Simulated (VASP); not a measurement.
# MnO (R-3m) in VASP: single point with PBE

Aim: the single point of MnO with PBE.

Everything below comes from runs of VASP 6.6.1. Logs are shortened: lines on timing, memory, paths and dates and some standing lists are left out, and cuts for length are marked.

## 1. The cell of the first run

Symmetry: R-3m, No. 166, trigonal system. Conventional cell: a = 3.093 Å, b = 3.093 Å, c = 6.101 Å, α = 90.00°, β = 90.00°, γ = 120.00°. Mn (site symmetry -3m) has 6 O at 2.06 Å and 6 Mn at 2.71 Å within 2.8 Å. Within 2.8 Å of O (site symmetry -3m) lie 6 Mn at 2.06 Å and 6 O at 2.71 Å.

## 2. Single point, PBE

Contents of POSCAR:

```
MnO
1.0
    1.5467133207      0.8929953534      2.0335968973
   -1.5467133207      0.8929953534      2.0335968973
    0.0000000000     -1.7859907028      2.0335968991
Mn O
1 1
Direct
    1.0000000000      0.0000000000      0.0000000000
    0.5000000000      0.5000000000      0.5000000000
```

Contents of INCAR.step1:

```
PREC     = Accurate       # precision mode
ENCUT    = 520            # plane-wave cutoff, eV
EDIFF    = 1E-6           # SCF threshold, eV
ISMEAR   = 0              # smearing method
SIGMA    = 0.05           # smearing width, eV
LREAL    = False          # projectors in reciprocal space
LASPH    = True           # aspherical terms in the spheres
NELM     = 120            # most SCF steps
ALGO     = Normal         # electronic algorithm
ISIF     = 2              # what is computed and relaxed
LWAVE    = False          # write WAVECAR
LCHARG   = True           # write CHGCAR
LMAXMIX  = 4              # l up to which the mixer works
GGA      = PE             # functional
NBANDS   = 18             # bands
GGA_COMPAT= False        
NEDOS    = 2001           # points of the DOS
LORBIT   = 11             # projections on sites
```

Contents of KPOINTS.step1:

```
regular mesh
0
Gamma
  14 14 14
```

Contents of INCAR.step2:

```
PREC     = Accurate       # precision mode
ENCUT    = 520            # plane-wave cutoff, eV
EDIFF    = 1E-6           # SCF threshold, eV
ISMEAR   = -5             # smearing method
SIGMA    = 0.05           # smearing width, eV
LREAL    = False          # projectors in reciprocal space
LASPH    = True           # aspherical terms in the spheres
NELM     = 120            # most SCF steps
ALGO     = Normal         # electronic algorithm
ISIF     = 2              # what is computed and relaxed
LWAVE    = False          # write WAVECAR
LCHARG   = False          # write CHGCAR
LMAXMIX  = 4              # l up to which the mixer works
GGA      = PE             # functional
LORBIT   = 11             # projections on sites
NBANDS   = 18             # bands
NEDOS    = 1001           # points of the DOS
ICHARG   = 11             # starting density
GGA_COMPAT= False
```

Contents of KPOINTS.step2:

```
regular mesh
0
Gamma
  21 21 21
```

Potentials or basis: VASP PAW PBE potentials, release 64 (Mn_sv, O).

Started as:

```console
$ cat potpaw_PBE.64/Mn_sv/POTCAR potpaw_PBE.64/O/POTCAR > POTCAR
$ cp INCAR.step1 INCAR
$ cp KPOINTS.step1 KPOINTS
$ mpirun -np 1 vasp_std > vasp.out
$ cp INCAR.step2 INCAR
$ cp KPOINTS.step2 KPOINTS
$ mpirun -np 1 vasp_std > vasp.out
```

OUTCAR:

```text
PREC = Accurate
   ENCUT = 520
   EDIFF = 1E-6
   ISMEAR = -5
   LREAL = False
   LASPH = True
   NELM = 120
   ISIF = 2
   GGA = PE
   LORBIT = 11
   ICHARG = 11

 ion  position               nearest neighbor table
   1  0.000  0.000  0.000-   2 2.06   2 2.06   2 2.06   2 2.06   2 2.06   2 2.06
   2  0.500  0.500  0.500-   1 2.06   1 2.06   1 2.06   1 2.06   1 2.06   1 2.06

  LATTYP: Found a trigonal (rhomboedric) cell.
 ALAT       =     2.7065252887
 COS(alpha) =     0.3468311442

  Lattice vectors:

 A1 = (   1.5467133207,   0.8929953534,   2.0335968973)
 A2 = (  -1.5467133207,   0.8929953534,   2.0335968973)
 A3 = (   0.0000000000,  -1.7859907028,   2.0335968991)

Analysis of symmetry for initial positions (statically):
=====================================================================
 Subroutine PRICEL returns:
 Original cell was already a primitive cell.

 Routine SETGRP: Setting up the symmetry group for a
 trigonal (rhombohedral) supercell.

 Subroutine GETGRP returns: Found 12 space group operations
 (whereof 12 operations were pure point group operations)
 out of a pool of 12 trial point group operations.

The static configuration has the point symmetry D_3d.

Analysis of symmetry for dynamics (positions and initial velocities):
=====================================================================
 Subroutine PRICEL returns:
 Original cell was already a primitive cell.

 Routine SETGRP: Setting up the symmetry group for a
 trigonal (rhombohedral) supercell.

 Subroutine GETGRP returns: Found 12 space group operations
 (whereof 12 operations were pure point group operations)
 out of a pool of 12 trial point group operations.

The dynamic configuration has the point symmetry D_3d.

 Subroutine INISYM returns: Found 12 space group operations
 (whereof 12 operations are pure point group operations),
 and found     1 'primitive' translations

----------------------------------------------------------------------------------------

                                     Primitive cell

  volume of cell :      16.8529

  direct lattice vectors                    reciprocal lattice vectors
     1.546713321  0.892995353  2.033596897     0.323266111  0.186637776  0.163913179
    -1.546713321  0.892995353  2.033596897    -0.323266111  0.186637776  0.163913179
[... 88 lines left out ...]
   LREAL  =      F    real-space projection
   EDIFFG = 0.1E-04   stopping-criterion for IOM
   NSW    =      0    number of steps for IOM
   IBRION =     -1    ionic relax: 0-MD 1-quasi-New 2-CG
   NFREE  =      0    steps in history (QN), initial steepest desc. (CG)
   ISIF   =      2    stress and relaxation
   ISYM   =      2    0-nonsym 1-usesym 2-fastsym
   POTIM  = 0.5000    time-step for ionic-motion
   TEBEG  =    0.0;   TEEND  =   0.0 temperature during run
   PSTRESS=    0.0 pullay stress
   NELECT =      21.0000    total number of electrons
   NUPDOWN=      -1.0000    fix difference up-down
   EMIN   =  10.00;   EMAX   =-10.00  energy-range for DOS
   EFERMI =   0.00;   METHOD = LEGACY
   ISMEAR =    -5;   SIGMA  =   0.05  broadening in eV -4-tet -1-fermi 0-gaus
   EFERMI_NEDOS =   21; number of points for ismear=-14 and -15
   IALGO  =     38    algorithm
   IMIX   =      4    mixing-type and parameters
     AMIX     =   0.40;   BMIX     =  1.00
     AMIX_MAG =   1.60;   BMIX_MAG =  1.00
  volume/ion in A,a.u.               =       8.43        56.86
  Fermi-wavevector in a.u.,A,eV,Ry     =   1.761663  3.329061 42.225099  3.103457
  Thomas-Fermi vector in A             =   2.830188
   LORBIT       =     11    0 simple, 1 ext, 2 COOP (PROOUT), +10 PAW based schemes
   GGA     = PE    functional components
   LHFCALC =     F    Hartree Fock is set to
   AEXX    =    0.0000 exact exchange contribution
   IVDW    =     0    specifies the selected vdW correction
   LEPSILON=     F    determine dielectric tensor
   LRPA    =     F    only Hartree local field effects (RPA)
 non-spin polarized calculation
 Fermi weights with tetrahedron method with Bloechl corrections
  energy-cutoff  :      520.00
  volume of cell :       16.85
 maximum number of plane-waves:       467

 number of electron      20.9999948 magnetization

 Free energy of the ion-electron system (eV)
  ---------------------------------------------------
  ext. energy  EPLUGINS =         0.00000000
  ---------------------------------------------------
  free energy    TOTEN  =       -15.07812472 eV

  energy without entropy =      -15.07812472  energy(sigma->0) =      -15.07812472

 E-fermi :  12.8189     XC(G=0): -13.6795

 val. band max:       12.8371232606   @ k =   0.3810   0.3810   0.1429
 cond. band min:      12.7596016052   @ k =   0.1429   0.0000   0.0000
 fundamental gap:     -0.0775216554
 Fermi energy:        12.8189335568

 k-point     1 :       0.0000    0.0000    0.0000
  band No.  band energies     occupation
      1     -66.8219      2.00000
      2     -35.5962      2.00000
      3     -35.5962      2.00000
      4     -35.3278      2.00000
      5      -9.5194      2.00000
      6       7.8289      2.00000
[... 481 lines left out ...]
      5      -8.2373      2.00000
      6       3.2863      2.00000
[... 10 lines left out ...]
     17      31.9991      0.00000
     18      35.2100      0.00000

 [... further k-points ...]

------------------------ aborting loop because EDIFF is reached ----------------------------------------

  FORCE on cell =-STRESS in cart. coord.  units (eV):
  Direction    XX          YY          ZZ          XY          YZ          ZX
  --------------------------------------------------------------------------------------
  -------------------------------------------------------------------------------------
  Total       -0.1980636     -0.1980636     -0.3075409      0.0000000     -0.0000000      0.0000000
  in kB      -18.8295560    -18.8295560    -29.2373672      0.0000000     -0.0000000      0.0000000
  external PRESSURE =     -22.2988264 kB  Pullay stress =       0.0000000 kB

 VOLUME and BASIS-vectors are now :
 -----------------------------------------------------------------------------
  energy-cutoff  :      520.00
  volume of cell :       16.85
      direct lattice vectors                 reciprocal lattice vectors
     1.546713321  0.892995353  2.033596897     0.323266111  0.186637776  0.163913179
    -1.546713321  0.892995353  2.033596897    -0.323266111  0.186637776  0.163913179
     0.000000000 -1.785990703  2.033596899     0.000000000 -0.373275552  0.163913180

 POSITION                                       TOTAL-FORCE (eV/Angst)
 -----------------------------------------------------------------------------------
      0.00000      0.00000      0.00000         0.000000     -0.000000     -0.000000
      0.00000      0.00000      3.05040         0.000000      0.000000      0.000000
 -----------------------------------------------------------------------------------
    total drift:                               -0.000000     -0.000000      0.000000

  FREE ENERGIE OF THE ION-ELECTRON SYSTEM (eV)
  ---------------------------------------------------
  free  energy   TOTEN  =       -15.0781247204 eV

  energy  without entropy=      -15.0781247204  energy(sigma->0) =      -15.07812472

 total charge

# of ion       s       p       d       tot
------------------------------------------
    1        2.131   6.032   4.808  12.971
    2        1.549   3.473   0.000   5.022
--------------------------------------------------
tot          3.680   9.505   4.808  17.993
```

OUTCAR.step1:

```text
PREC = Accurate
   ENCUT = 520
   EDIFF = 1E-6
   ISMEAR = 0
   LREAL = False
   LASPH = True
[... 730 lines left out ...]
    total drift:                               -0.000000     -0.000000      0.000000

  FREE ENERGIE OF THE ION-ELECTRON SYSTEM (eV)
  ---------------------------------------------------
  free  energy   TOTEN  =       -15.0812521704 eV

  energy  without entropy=      -15.0770777573  energy(sigma->0) =      -15.07916496

 total charge

# of ion       s       p       d       tot
------------------------------------------
    1        2.131   6.032   4.807  12.970
    2        1.549   3.474   0.000   5.023
--------------------------------------------------
tot          3.680   9.506   4.807  17.993
```

OSZICAR.step1:

```text
N       E                     dE             d eps       ncg     rms          rms(c)
DAV:   1     0.241555523284E+03    0.24156E+03   -0.11954E+04 11952   0.158E+03
DAV:   2    -0.545667257846E+01   -0.24701E+03   -0.23817E+03 10430   0.490E+02
DAV:   3    -0.170451096980E+02   -0.11588E+02   -0.11422E+02 13558   0.123E+02
DAV:   4    -0.176197620527E+02   -0.57465E+00   -0.57205E+00 15742   0.241E+01
DAV:   5    -0.176251380763E+02   -0.53760E-02   -0.53746E-02 12892   0.231E+00    0.159E+01
DAV:   6    -0.162442873103E+02    0.13809E+01   -0.20110E+01 15788   0.718E+01    0.151E+01
DAV:   7    -0.151198040594E+02    0.11245E+01   -0.58588E+00 15880   0.446E+01    0.517E+00
DAV:   8    -0.150841422067E+02    0.35662E-01   -0.27271E-01 16938   0.654E+00    0.171E+00
DAV:   9    -0.150817209452E+02    0.24213E-02   -0.20757E-02 16430   0.282E+00    0.282E-01
DAV:  10    -0.150812905291E+02    0.43042E-03   -0.25777E-03 16164   0.775E-01    0.940E-02
DAV:  11    -0.150812524366E+02    0.38093E-04   -0.19614E-04 13696   0.234E-01    0.130E-02
DAV:  12    -0.150812521704E+02    0.26620E-06   -0.39523E-06 12090   0.247E-02
   1 F= -.15081252E+02 E0= -.15079165E+02  d E =-.417441E-02
```

It took 2 min on 1 thread of AMD EPYC 9R45 (Zen 5), shared host; peak memory 0.32 GiB.

Results:

| Item | Value |
| --- | --- |
| Valence electrons inside the program's atomic spheres | Mn 12.97; O 5.02 |

Caveat: an odd number of electrons without spin polarisation forces a metal; a magnetic or distorted state may lie lower; the run has no spin polarisation; semilocal functionals often make such compounds metallic where correlation or magnetic order opens a gap, which also shifts bond lengths.
